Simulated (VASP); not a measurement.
# Y3Rh (P1) in VASP: single point with PBE

Aim: the single point of Y3Rh with PBE.

Program: VASP 6.6.1. These are calculated values, not measurements. Logs are shortened: lines on timing, memory, paths and dates and some standing lists are left out, and cuts for length are marked.

### 1 The cell of the first run

The typed cell holds 4 atoms: a = 4.687 Å, b = 4.666 Å, c = 4.597 Å, α = 90.25°, β = 88.61°, γ = 91.78°.

### 2 Single point, PBE

The input, INCAR:

```
ALGO = Normal ; EDIFF = 1E-6
ENCUT = 500 ; GGA = PE
GGA_COMPAT = F ; ISIF = 2
ISMEAR = -1 ; LASPH = T
LCHARG = F ; LREAL = F
LWAVE = F ; NBANDS = 32
NELM = 120 ; PREC = Accurate
SIGMA = 0.15
```

The input, KPOINTS:

```
Automatic mesh
0
Gamma
  2 2 2
  0.5 0.5 0.5
```

The input, POSCAR:

```
Y3Rh
1.0
    4.6865990000     -0.0727180000      0.0560890000
   -0.0727180000      4.6654840000     -0.0095040000
    0.0560890000     -0.0095040000      4.5966260000
Rh Y
1 3
Direct
    0.9502840000     -0.0488750000      0.7276880000
    0.8974350000      0.5703300000      1.1143470000
    1.4409230000      0.0941440000      1.1872080000
    1.4447530000      0.5677280000      0.6468900000
```

Potentials or basis: VASP PAW PBE potentials, release 64 (Rh_pv, Y_sv).

The run is started by

```console
$ cat potpaw_PBE.64/Rh_pv/POTCAR potpaw_PBE.64/Y_sv/POTCAR > POTCAR
$ mpirun -np 1 vasp_std > vasp.out
```

OUTCAR:

```text
EDIFF = 1E-6
   ENCUT = 500
   GGA = PE
   ISIF = 2
   ISMEAR = -1
   LASPH = T
   LREAL = F
   NELM = 120
   PREC = Accurate

 ion  position               nearest neighbor table
   1  0.950  0.951  0.728-   2 2.52   4 2.95   4 2.99   3 3.21   3 3.23   2 3.34   2 3.40   3 3.40
                             3 3.57   4 3.65   4 3.81
   2  0.897  0.570  0.114-   1 2.52   3 3.05   4 3.06   4 3.20   4 3.31   3 3.31   1 3.34   1 3.40
                             3 3.46   3 3.50   4 3.59
   3  0.441  0.094  0.187-   2 3.05   4 3.05   1 3.21   1 3.23   4 3.25   2 3.31   4 3.33   1 3.40
                             2 3.46   4 3.49   2 3.50   1 3.57
   4  0.445  0.568  0.647-   1 2.95   1 2.99   3 3.05   2 3.06   2 3.20   3 3.25   2 3.31   3 3.33
                             3 3.49   2 3.59   1 3.65   1 3.81

  LATTYP: Found a triclinic cell.
 ALAT       =     4.6660603498
 B/A-ratio  =     1.4067940599
 C/A-ratio  =     2.9712874423
 COS(alpha) =     0.0008554138
 COS(beta)  =     0.6597406283
 COS(gamma) =     0.7138432515

  Lattice vectors:

 A1 = (   0.0727180000,  -4.6654840000,   0.0095040000)
 A2 = (   0.1288070000,  -4.6749880000,   4.6061300000)
 A3 = (  -4.6533410000,  -9.2392420000,  -9.2303330000)

Analysis of symmetry for initial positions (statically):
=====================================================================
 Subroutine PRICEL returns:
 Original cell was already a primitive cell.

 Routine SETGRP: Setting up the symmetry group for a
 triclinic supercell.

 Subroutine GETGRP returns: Found  1 space group operations
 (whereof  1 operations were pure point group operations)
 out of a pool of  2 trial point group operations.

The static configuration has the point symmetry C_1 .

Analysis of symmetry for dynamics (positions and initial velocities):
=====================================================================
 Subroutine PRICEL returns:
 Original cell was already a primitive cell.

 Routine SETGRP: Setting up the symmetry group for a
 triclinic supercell.

 Subroutine GETGRP returns: Found  1 space group operations
 (whereof  1 operations were pure point group operations)
 out of a pool of  2 trial point group operations.

The dynamic configuration has the point symmetry C_1 .

 Subroutine INISYM returns: Found  1 space group operations
 (whereof  1 operations are pure point group operations),
 and found     1 'primitive' translations

----------------------------------------------------------------------------------------

                                     Primitive cell

  volume of cell :     100.4671

  direct lattice vectors                    reciprocal lattice vectors
     4.686599000 -0.072718000  0.056089000     0.213456977  0.003321729 -0.002597779
    -0.072718000  4.665484000 -0.009504000     0.003321729  0.214392628  0.000402747
     0.056089000 -0.009504000  4.596626000    -0.002597779  0.000402747  0.217583405

  length of vectors
     4.687498701  4.666060350  4.596978017     0.213498626  0.214418738  0.217599284

  position of ions in fractional coordinates (direct lattice)
     0.950284000  0.951125000  0.727688000
     0.897435000  0.570330000  0.114347000
     0.440923000  0.094144000  0.187208000
     0.444753000  0.567728000  0.646890000

  ion indices of the primitive-cell ions
   primitive index   ion index
                 1           1
                 2           2
                 3           3
                 4           4

----------------------------------------------------------------------------------------

 KPOINTS: Automatic mesh

Automatic generation of k-mesh.
 Grid dimensions read from file:
 generate k-points for:    2    2    2

 Generating k-lattice:

  Cartesian coordinates                     Fractional coordinates (reciprocal lattice)
     0.106728489  0.001660865 -0.001298890     0.500000000  0.000000000 -0.000000000
     0.001660865  0.107196314  0.000201373     0.000000000  0.500000000 -0.000000000
    -0.001298890  0.000201373  0.108791702     0.000000000  0.000000000  0.500000000

  Length of vectors
     0.106749313  0.107209369  0.108799642

  Shift w.r.t. Gamma in fractional coordinates (k-lattice)
     0.500000000  0.500000000  0.500000000

 Subroutine IBZKPT returns following result:
 ===========================================

 Found      4 irreducible k-points:

 Following reciprocal coordinates:
            Coordinates               Weight
  0.250000  0.250000  0.250000      2.000000
 -0.250000  0.250000  0.250000      2.000000
  0.250000 -0.250000  0.250000      2.000000
 -0.250000 -0.250000  0.250000      2.000000
   k-points           NKPTS =      4   k-points in BZ     NKDIM =      4   number of bands    NBANDS=     32
   number of dos      NEDOS =    301   number of ions     NIONS =      4
   total plane-waves  NPLWV =  46656
   dimension x,y,z NGX =    36 NGY =   36 NGZ =   36
   dimension x,y,z NGXF=    72 NGYF=   72 NGZF=   72
   ions per type =               1   3
   NGX,Y,Z   is equivalent  to a cutoff of  12.77, 12.83, 13.02 a.u.
   NGXF,Y,Z  is equivalent  to a cutoff of  25.54, 25.65, 26.04 a.u.
 SYSTEM =  unknown system
   PREC   = accura    normal or accurate (medium, high low for compatibility)
   ISTART =      0    job   : 0-new  1-cont  2-samecut
   ICHARG =      2    charge: 1-file 2-atom 10-const
   ISPIN  =      1    spin polarized calculation?
   LNONCOLLINEAR =      F non collinear calculations
   LSORBIT =      F    spin-orbit coupling
   LASPH  =      T    aspherical Exc in radial PAW
   ENCUT  =  500.0 eV  36.75 Ry    6.06 a.u.   8.55  8.51  8.38*2*pi/ulx,y,z
   NELM   =    120;   NELMIN=  2; NELMDL= -5     # of ELM steps
   EDIFF  = 0.1E-05   stopping-criterion for ELM
   LREAL  =      F    real-space projection
   EDIFFG = 0.1E-04   stopping-criterion for IOM
   NSW    =      0    number of steps for IOM
   IBRION =     -1    ionic relax: 0-MD 1-quasi-New 2-CG
   NFREE  =      0    steps in history (QN), initial steepest desc. (CG)
   ISIF   =      2    stress and relaxation
   ISYM   =      2    0-nonsym 1-usesym 2-fastsym
   POTIM  = 0.5000    time-step for ionic-motion
   TEBEG  =    0.0;   TEEND  =   0.0 temperature during run
   PSTRESS=    0.0 pullay stress
   NELECT =      48.0000    total number of electrons
   NUPDOWN=      -1.0000    fix difference up-down
   EMIN   =  10.00;   EMAX   =-10.00  energy-range for DOS
   EFERMI =   0.00;   METHOD = LEGACY
   ISMEAR =    -1;   SIGMA  =   0.15  broadening in eV -4-tet -1-fermi 0-gaus
   EFERMI_NEDOS =   21; number of points for ismear=-14 and -15
   IALGO  =     38    algorithm
   IMIX   =      4    mixing-type and parameters
     AMIX     =   0.40;   BMIX     =  1.00
     AMIX_MAG =   1.60;   BMIX_MAG =  1.00
  volume/ion in A,a.u.               =      25.12       169.50
  Fermi-wavevector in a.u.,A,eV,Ry     =   1.279815  2.418501 22.285358  1.637928
  Thomas-Fermi vector in A             =   2.412279
   LORBIT       =      0    0 simple, 1 ext, 2 COOP (PROOUT), +10 PAW based schemes
   GGA     = PE    functional components
   LHFCALC =     F    Hartree Fock is set to
   AEXX    =    0.0000 exact exchange contribution
   IVDW    =     0    specifies the selected vdW correction
   LEPSILON=     F    determine dielectric tensor
   LRPA    =     F    only Hartree local field effects (RPA)
 non-spin polarized calculation
  energy-cutoff  :      500.00
  volume of cell :      100.47
 maximum number of plane-waves:      2555
 NGX is ok and might be reduce to    36
   NGX = 17   NGY = 17   NGZ = 17

 number of electron      47.9999995 magnetization

 Free energy of the ion-electron system (eV)
  ---------------------------------------------------
  ext. energy  EPLUGINS =         0.00000000
  ---------------------------------------------------
  free energy    TOTEN  =       -26.38588437 eV

  energy without entropy =      -25.98049667  energy(sigma->0) =      -26.18319052

 E-fermi :   4.6644     XC(G=0): -10.4565

 val. band max:        4.5996465870   @ k =   0.2500  -0.2500   0.2500
 cond. band min:       4.7317630830   @ k =  -0.2500  -0.2500   0.2500
 fundamental gap:      0.1321164960
 Fermi energy:         4.6643661953

 k-point     1 :       0.2500    0.2500    0.2500
  band No.  band energies     occupation
      1     -41.4010      2.00000
      2     -41.2659      2.00000
      3     -41.2431      2.00000
      4     -37.9499      2.00000
      5     -37.7234      2.00000
      6     -37.5157      2.00000
[... 24 lines left out ...]
     31       7.7368      0.00000
     32       8.2397      0.00000

 k-point     2 :      -0.2500    0.2500    0.2500
  band No.  band energies     occupation
      1     -41.4010      2.00000
      2     -41.2658      2.00000
      3     -41.2431      2.00000
      4     -37.9509      2.00000
      5     -37.7217      2.00000
      6     -37.5164      2.00000
[... 24 lines left out ...]
     31       8.0712      0.00000
     32       8.3584      0.00000

 k-point     3 :       0.2500   -0.2500    0.2500
  band No.  band energies     occupation
      1     -41.4011      2.00000
      2     -41.2659      2.00000
      3     -41.2430      2.00000
      4     -37.9518      2.00000
      5     -37.7225      2.00000
      6     -37.5144      2.00000
[... 24 lines left out ...]
     31       8.2451      0.00000
     32       8.5997      0.00000

 k-point     4 :      -0.2500   -0.2500    0.2500
  band No.  band energies     occupation
      1     -41.4011      2.00000
      2     -41.2659      2.00000
      3     -41.2430      2.00000
      4     -37.9500      2.00000
      5     -37.7215      2.00000
      6     -37.5174      2.00000
[... 24 lines left out ...]
     31       8.1245      0.00000
     32       8.4068      0.00000

------------------------ aborting loop because EDIFF is reached ----------------------------------------

  FORCE on cell =-STRESS in cart. coord.  units (eV):
  Direction    XX          YY          ZZ          XY          YZ          ZX
  --------------------------------------------------------------------------------------
  -------------------------------------------------------------------------------------
  Total        1.3289612      1.8783635      1.8652760      0.4910101     -0.3433523     -0.1161126
  in kB       21.1933294     29.9548078     29.7460966      7.8302799     -5.4755385     -1.8516810
  external PRESSURE =      26.9647446 kB  Pullay stress =       0.0000000 kB

 VOLUME and BASIS-vectors are now :
 -----------------------------------------------------------------------------
  energy-cutoff  :      500.00
  volume of cell :      100.47
      direct lattice vectors                 reciprocal lattice vectors
     4.686599000 -0.072718000  0.056089000     0.213456977  0.003321729 -0.002597779
    -0.072718000  4.665484000 -0.009504000     0.003321729  0.214392628  0.000402747
     0.056089000 -0.009504000  4.596626000    -0.002597779  0.000402747  0.217583405

 POSITION                                       TOTAL-FORCE (eV/Angst)
 -----------------------------------------------------------------------------------
      4.42525      4.36144      3.38917        -0.249885      1.064515     -0.589588
      4.17086      2.59452      0.57053         1.665864      0.159058      0.292949
      2.07008      0.40539      0.88436        -0.668776     -1.809988     -0.295625
      2.07938      2.61024      2.99306        -0.747203      0.586416      0.592264
 -----------------------------------------------------------------------------------
    total drift:                                0.000009      0.000383     -0.000385

  FREE ENERGIE OF THE ION-ELECTRON SYSTEM (eV)
  ---------------------------------------------------
  free  energy   TOTEN  =       -26.3858843739 eV

  energy  without entropy=      -25.9804966663  energy(sigma->0) =      -26.18319052
```

Run time: 19 s. Hardware: 1 thread of Intel Xeon Platinum 8375C at 2.90GHz (Ice Lake), shared host; peak memory 0.21 GiB.

Results:

| Item | Value |
| --- | --- |
| Free energy | -26.3859 eV |
| Pressure | 2.7 GPa |
| Largest force | 1.952 eV/Å |

Forces in eV/Å, atoms in the order of the input:
```
Rh  -0.250  1.065 -0.590
Y    1.666  0.159  0.293
Y   -0.669 -1.810 -0.296
Y   -0.747  0.586  0.592
```

Stress tensor (GPa, compression positive):
```
 2.12  0.78 -0.19
 0.78  3.00 -0.55
-0.19 -0.55  2.97
```

Caveat: the k points lie up to 0.68 Å⁻¹ apart; forces of over 1 eV/Å act on the atoms, so gaps and moduli don't describe the material at rest.
